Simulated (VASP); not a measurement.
# Sc (Fd-3m) in VASP: a series of runs

The runs below take Sc through single point, with PBE.

Everything below comes from runs of VASP 6.6.1. Logs are shortened: lines on timing, memory, paths and dates and some standing lists are left out, and cuts for length are marked.

## 1. The cell of the first run

Symmetry: Fd-3m, No. 227, cubic system. Conventional cell: a = 5.007 Å, b = 5.007 Å, c = 5.007 Å, α = 90.00°, β = 90.00°, γ = 90.00°. Within 2.9 Å of Sc (site symmetry -43m) lie 4 Sc at 2.17 Å.

This isn't the form of Sc at room conditions, which is hcp.

## 2. Single point, PBE (15.69 Å³/atom)

POSCAR

```
Sc
1.0
    0.0000000000      2.5035528723      2.5035528723
    2.5035528723      0.0000000000      2.5035528723
    2.5035528723      2.5035528723      0.0000000000
Sc
2
Direct
   -0.1250000000     -0.1250000000     -0.1250000000
    0.1250000000      0.1250000000      0.1250000000
```

INCAR.step1

```
  ALGO = Normal
  EDIFF = 1E-6
  ENCUT = 520
  GGA = PE
  ISIF = 2
  ISMEAR = -1
  LASPH = True
  LCHARG = True
  LMAXMIX = 4
  LREAL = False
  LWAVE = False
  NBANDS = 18
  NELM = 80
  PREC = Accurate
  SIGMA = 0.08
```

KPOINTS.step1

```
k-points
0
Gamma
  12 12 12
```

INCAR.step2

```
  ALGO = Normal
  EDIFF = 1E-6
  ENCUT = 520
  GGA = PE
  ICHARG = 11
  ISIF = 2
  ISMEAR = -5
  LASPH = True
  LCHARG = False
  LMAXMIX = 4
  LORBIT = 11
  LREAL = False
  LWAVE = False
  NBANDS = 18
  NEDOS = 2001
  NELM = 80
  PREC = Accurate
  SIGMA = 0.08
```

KPOINTS.step2

```
k-points
0
Gamma
  18 18 18
```

Potentials or basis: VASP PAW PBE potentials, release 64 (Sc_sv).

Launch:

```sh
cat potpaw_PBE.64/Sc_sv/POTCAR > POTCAR
cp INCAR.step1 INCAR
cp KPOINTS.step1 KPOINTS
mpirun -np 1 vasp_std > vasp.out
cp INCAR.step2 INCAR
cp KPOINTS.step2 KPOINTS
mpirun -np 1 vasp_std > vasp.out
```

OUTCAR:

```text
EDIFF = 1E-6
   ENCUT = 520
   GGA = PE
   ICHARG = 11
   ISIF = 2
   ISMEAR = -5
   LASPH = True
   LORBIT = 11
   LREAL = False
   NELM = 80
   PREC = Accurate

 ion  position               nearest neighbor table
   1  0.875  0.875  0.875-   2 2.17   2 2.17   2 2.17   2 2.17
   2  0.125  0.125  0.125-   1 2.17   1 2.17   1 2.17   1 2.17

  LATTYP: Found a face centered cubic cell.
 ALAT       =     5.0071057446

  Lattice vectors:

 A1 = (   0.0000000000,   2.5035528723,   2.5035528723)
 A2 = (   2.5035528723,   0.0000000000,   2.5035528723)
 A3 = (   2.5035528723,   2.5035528723,   0.0000000000)

Analysis of symmetry for initial positions (statically):
=====================================================================
 Subroutine PRICEL returns:
 Original cell was already a primitive cell.

 Routine SETGRP: Setting up the symmetry group for a
 face centered cubic supercell.

 Subroutine GETGRP returns: Found 48 space group operations
 (whereof 12 operations were pure point group operations)
 out of a pool of 48 trial point group operations.

The static configuration has the point symmetry D_3d.
 The point group associated with its full space group is O_h .

Analysis of symmetry for dynamics (positions and initial velocities):
=====================================================================
 Subroutine PRICEL returns:
 Original cell was already a primitive cell.

 Routine SETGRP: Setting up the symmetry group for a
 face centered cubic supercell.

 Subroutine GETGRP returns: Found 48 space group operations
 (whereof 12 operations were pure point group operations)
 out of a pool of 48 trial point group operations.

The dynamic configuration has the point symmetry D_3d.
 The point group associated with its full space group is O_h .

 Subroutine INISYM returns: Found 48 space group operations
 (whereof 12 operations are pure point group operations),
 and found     1 'primitive' translations

----------------------------------------------------------------------------------------

                                     Primitive cell

  volume of cell :      31.3834

  direct lattice vectors                    reciprocal lattice vectors
     0.000000000  2.503552872  2.503552872    -0.199716174  0.199716174  0.199716174
     2.503552872  0.000000000  2.503552872     0.199716174 -0.199716174  0.199716174
     2.503552872  2.503552872  0.000000000     0.199716174  0.199716174 -0.199716174

  length of vectors
     3.540558426  3.540558426  3.540558426     0.345918560  0.345918560  0.345918560

  position of ions in fractional coordinates (direct lattice)
     0.875000000  0.875000000  0.875000000
     0.125000000  0.125000000  0.125000000

  ion indices of the primitive-cell ions
   primitive index   ion index
                 1           1
                 2           2

----------------------------------------------------------------------------------------

 KPOINTS: k-points

Automatic generation of k-mesh.
 Grid dimensions read from file:
 generate k-points for:   18   18   18

 Generating k-lattice:

  Cartesian coordinates                     Fractional coordinates (reciprocal lattice)
    -0.011095343  0.011095343  0.011095343     0.055555556  0.000000000  0.000000000
     0.011095343 -0.011095343  0.011095343     0.000000000  0.055555556  0.000000000
     0.011095343  0.011095343 -0.011095343     0.000000000  0.000000000  0.055555556

  Length of vectors
     0.019217698  0.019217698  0.019217698

  Shift w.r.t. Gamma in fractional coordinates (k-lattice)
     0.000000000  0.000000000  0.000000000

 TETIRR: Found    806 inequivalent tetrahedra from    34992

 Subroutine IBZKPT returns following result:
 ===========================================

 Found    195 irreducible k-points:

 Following reciprocal coordinates:
            Coordinates               Weight
  0.000000  0.000000  0.000000      1.000000
  0.055556  0.000000  0.000000      8.000000
  0.111111  0.000000  0.000000      8.000000
  0.166667  0.000000  0.000000      8.000000
  0.222222  0.000000  0.000000      8.000000
  0.277778  0.000000  0.000000      8.000000
[... 16 lines left out ...]
 -0.277778  0.055556  0.000000     24.000000
 -0.222222  0.055556  0.000000     24.000000
 [... further k-points ...]
   k-points           NKPTS =    195   k-points in BZ     NKDIM =    195   number of bands    NBANDS=     18
   number of dos      NEDOS =   2001   number of ions     NIONS =      2
   total plane-waves  NPLWV =  21952
   dimension x,y,z NGX =    28 NGY =   28 NGZ =   28
   dimension x,y,z NGXF=    56 NGYF=   56 NGZF=   56
   ions per type =               2
   NGX,Y,Z   is equivalent  to a cutoff of  13.15, 13.15, 13.15 a.u.
   NGXF,Y,Z  is equivalent  to a cutoff of  26.29, 26.29, 26.29 a.u.
 SYSTEM =  unknown system
   PREC   = accura    normal or accurate (medium, high low for compatibility)
   ISTART =      0    job   : 0-new  1-cont  2-samecut
   ICHARG =     11    charge: 1-file 2-atom 10-const
   ISPIN  =      1    spin polarized calculation?
   LNONCOLLINEAR =      F non collinear calculations
   LSORBIT =      F    spin-orbit coupling
   LASPH  =      T    aspherical Exc in radial PAW
   ENCUT  =  520.0 eV  38.22 Ry    6.18 a.u.   6.58  6.58  6.58*2*pi/ulx,y,z
   NELM   =     80;   NELMIN=  2; NELMDL=  0     # of ELM steps
   EDIFF  = 0.1E-05   stopping-criterion for ELM
   LREAL  =      F    real-space projection
   EDIFFG = 0.1E-04   stopping-criterion for IOM
   NSW    =      0    number of steps for IOM
   IBRION =     -1    ionic relax: 0-MD 1-quasi-New 2-CG
   NFREE  =      0    steps in history (QN), initial steepest desc. (CG)
   ISIF   =      2    stress and relaxation
   ISYM   =      2    0-nonsym 1-usesym 2-fastsym
   POTIM  = 0.5000    time-step for ionic-motion
   TEBEG  =    0.0;   TEEND  =   0.0 temperature during run
   PSTRESS=    0.0 pullay stress
   NELECT =      22.0000    total number of electrons
   NUPDOWN=      -1.0000    fix difference up-down
   EMIN   =  10.00;   EMAX   =-10.00  energy-range for DOS
   EFERMI =   0.00;   METHOD = LEGACY
   ISMEAR =    -5;   SIGMA  =   0.08  broadening in eV -4-tet -1-fermi 0-gaus
   EFERMI_NEDOS =   21; number of points for ismear=-14 and -15
   IALGO  =     38    algorithm
   IMIX   =      4    mixing-type and parameters
     AMIX     =   0.40;   BMIX     =  1.00
     AMIX_MAG =   1.60;   BMIX_MAG =  1.00
  volume/ion in A,a.u.               =      15.69       105.89
  Fermi-wavevector in a.u.,A,eV,Ry     =   1.454283  2.748197 28.775497  2.114939
  Thomas-Fermi vector in A             =   2.571452
   LORBIT       =     11    0 simple, 1 ext, 2 COOP (PROOUT), +10 PAW based schemes
   GGA     = PE    functional components
   LHFCALC =     F    Hartree Fock is set to
   AEXX    =    0.0000 exact exchange contribution
   IVDW    =     0    specifies the selected vdW correction
   LEPSILON=     F    determine dielectric tensor
   LRPA    =     F    only Hartree local field effects (RPA)
 non-spin polarized calculation
 Fermi weights with tetrahedron method with Bloechl corrections
  energy-cutoff  :      520.00
  volume of cell :       31.38
 maximum number of plane-waves:       872

 number of electron      22.0000004 magnetization

 Free energy of the ion-electron system (eV)
  ---------------------------------------------------
  ext. energy  EPLUGINS =         0.00000000
  ---------------------------------------------------
  free energy    TOTEN  =        -6.83340748 eV

  energy without entropy =       -6.83340748  energy(sigma->0) =       -6.83340748

 E-fermi :   6.9028     XC(G=0): -11.6057

 val. band max:        6.9191547411   @ k =   0.3889   0.2778   0.0000
 cond. band min:       6.8848618932   @ k =   0.5000   0.1667   0.0556
 fundamental gap:     -0.0342928479
 Fermi energy:         6.9027696729

 k-point     1 :       0.0000    0.0000    0.0000
  band No.  band energies     occupation
      1     -43.5029      2.00000
      2     -41.0445      2.00000
      3     -22.3198      2.00000
      4     -22.3198      2.00000
      5     -22.3198      2.00000
      6     -20.0329      2.00000
[... 10 lines left out ...]
     17      10.1930      0.00000
     18      13.9043      0.00000

 k-point     2 :       0.0556    0.0000    0.0000
  band No.  band energies     occupation
      1     -43.4901      2.00000
      2     -41.0601      2.00000
      3     -22.3322      2.00000
      4     -22.3322      2.00000
      5     -22.3235      2.00000
      6     -20.0267      2.00000
[... 10 lines left out ...]
     17      10.1673      0.00000
     18      13.8988      0.00000

 k-point     3 :       0.1111    0.0000    0.0000
  band No.  band energies     occupation
      1     -43.4524      2.00000
      2     -41.1061      2.00000
      3     -22.3670      2.00000
      4     -22.3670      2.00000
      5     -22.3346      2.00000
      6     -20.0078      2.00000
[... 10 lines left out ...]
     17      10.1084      0.00000
     18      13.8804      0.00000

 k-point     4 :       0.1667    0.0000    0.0000
  band No.  band energies     occupation
      1     -43.3917      2.00000
      2     -41.1794      2.00000
      3     -22.4180      2.00000
      4     -22.4180      2.00000
      5     -22.3536      2.00000
      6     -19.9758      2.00000
[... 10 lines left out ...]
     17      10.0758      0.00000
     18      13.8441      0.00000

 k-point     5 :       0.2222    0.0000    0.0000
  band No.  band energies     occupation
      1     -43.3114      2.00000
      2     -41.2751      2.00000
      3     -22.4773      2.00000
      4     -22.4773      2.00000
      5     -22.3799      2.00000
      6     -19.9323      2.00000
[... 10 lines left out ...]
     17      10.1610      0.00000
     18      13.7817      0.00000

 k-point     6 :       0.2778    0.0000    0.0000
  band No.  band energies     occupation
      1     -43.2171      2.00000
      2     -41.3857      2.00000
      3     -22.5370      2.00000
      4     -22.5370      2.00000
      5     -22.4109      2.00000
      6     -19.8809      2.00000
[... 10 lines left out ...]
     17      10.4143      0.00000
     18      13.6847      0.00000

 k-point     7 :       0.3333    0.0000    0.0000
  band No.  band energies     occupation
      1     -43.1171      2.00000
      2     -41.5010      2.00000
      3     -22.5904      2.00000
      4     -22.5904      2.00000
      5     -22.4427      2.00000
      6     -19.8283      2.00000
[... 10 lines left out ...]
     17      10.7871      0.00000
     18      13.5469      0.00000

 k-point     8 :       0.3889    0.0000    0.0000
  band No.  band energies     occupation
      1     -43.0238      2.00000
      2     -41.6066      2.00000
      3     -22.6321      2.00000
      4     -22.6321      2.00000
      5     -22.4702      2.00000
      6     -19.7826      2.00000
[... 10 lines left out ...]
     17      11.1896      0.00000
     18      13.3733      0.00000
[... 229 lines left out ...]
     17      11.6057      0.00000
     18      13.1248      0.00000

 k-point    20 :      -0.4444    0.0556    0.0000
  band No.  band energies     occupation
      1     -42.9289      2.00000
      2     -41.7123      2.00000
      3     -22.7602      2.00000
      4     -22.6679      2.00000
      5     -22.3846      2.00000
      6     -19.8452      2.00000
[... 10 lines left out ...]
     17      11.6489      0.00000
     18      12.9533      0.00000

 k-point    21 :      -0.3889    0.0556    0.0000
  band No.  band energies     occupation
      1     -42.9859      2.00000
      2     -41.6490      2.00000
      3     -22.7420      2.00000
      4     -22.6386      2.00000
      5     -22.3775      2.00000
      6     -19.8618      2.00000
[... 10 lines left out ...]
     17      11.4731      0.00000
     18      12.9857      0.00000

 k-point    22 :      -0.3333    0.0556    0.0000
  band No.  band energies     occupation
      1     -43.0736      2.00000
      2     -41.5504      2.00000
      3     -22.7041      2.00000
      4     -22.5946      2.00000
      5     -22.3638      2.00000
      6     -19.8924      2.00000
[... 10 lines left out ...]
     17      11.0921      0.00000
     18      13.1461      0.00000

 k-point    23 :      -0.2778    0.0556    0.0000
  band No.  band energies     occupation
      1     -43.1731      2.00000
      2     -41.4367      2.00000
      3     -22.6495      2.00000
      4     -22.5397      2.00000
      5     -22.3470      2.00000
      6     -19.9308      2.00000
[... 10 lines left out ...]
     17      10.6720      0.00000
     18      13.3033      0.00000

 k-point    24 :      -0.2222    0.0556    0.0000
  band No.  band energies     occupation
      1     -43.2704      2.00000
      2     -41.3235      2.00000
      3     -22.5829      2.00000
      4     -22.4795      2.00000
      5     -22.3310      2.00000
      6     -19.9695      2.00000
[... 10 lines left out ...]
     17      10.3317      0.00000
     18      13.4680      0.00000

 [... further k-points ...]

------------------------ aborting loop because EDIFF is reached ----------------------------------------

  FORCE on cell =-STRESS in cart. coord.  units (eV):
  Direction    XX          YY          ZZ          XY          YZ          ZX
  --------------------------------------------------------------------------------------
  -------------------------------------------------------------------------------------
  Total        5.9310495      5.9310495      5.9310495      0.0000000      0.0000000      0.0000000
  in kB      302.7902122    302.7902122    302.7902122      0.0000000      0.0000000      0.0000000
  external PRESSURE =     302.7902122 kB  Pullay stress =       0.0000000 kB

 VOLUME and BASIS-vectors are now :
 -----------------------------------------------------------------------------
  energy-cutoff  :      520.00
  volume of cell :       31.38
      direct lattice vectors                 reciprocal lattice vectors
     0.000000000  2.503552872  2.503552872    -0.199716174  0.199716174  0.199716174
     2.503552872  0.000000000  2.503552872     0.199716174 -0.199716174  0.199716174
     2.503552872  2.503552872  0.000000000     0.199716174  0.199716174 -0.199716174

 POSITION                                       TOTAL-FORCE (eV/Angst)
 -----------------------------------------------------------------------------------
      4.38122      4.38122      4.38122        -0.000000     -0.000000     -0.000000
      0.62589      0.62589      0.62589         0.000000      0.000000      0.000000
 -----------------------------------------------------------------------------------
    total drift:                                0.000000     -0.000000      0.000000

  FREE ENERGIE OF THE ION-ELECTRON SYSTEM (eV)
  ---------------------------------------------------
  free  energy   TOTEN  =        -6.8334074770 eV

  energy  without entropy=       -6.8334074770  energy(sigma->0) =       -6.83340748

 total charge

# of ion       s       p       d       tot
------------------------------------------
    1        2.159   6.109   2.171  10.439
    2        2.159   6.109   2.171  10.439
--------------------------------------------------
tot          4.317  12.217   4.343  20.877
```

Wall time 48 s (1 thread of Intel Xeon 6975P-C (Granite Rapids), shared host); peak memory 0.21 GiB.

Results:

```
Valence electrons inside the program's atomic spheres : Sc 10.44
```

Levels at points of the mesh, in eV from the Fermi level:
| k point | band 9 | band 10 | band 11 | band 12 | band 13 | band 14 |
| --- | --- | --- | --- | --- | --- | --- |
| (0.00, 0.00, 0.00) | -5.26 | -1.44 | -1.44 | 0.40 | 0.40 | 0.40 |
| (0.50, 0.00, 0.00) | -2.49 | -1.36 | -1.36 | -0.97 | 0.01 | 0.01 |
| (0.50, 0.50, 0.00) | -3.39 | -3.39 | 0.11 | 0.11 | 2.28 | 2.28 |

[end of part 1 of 2]
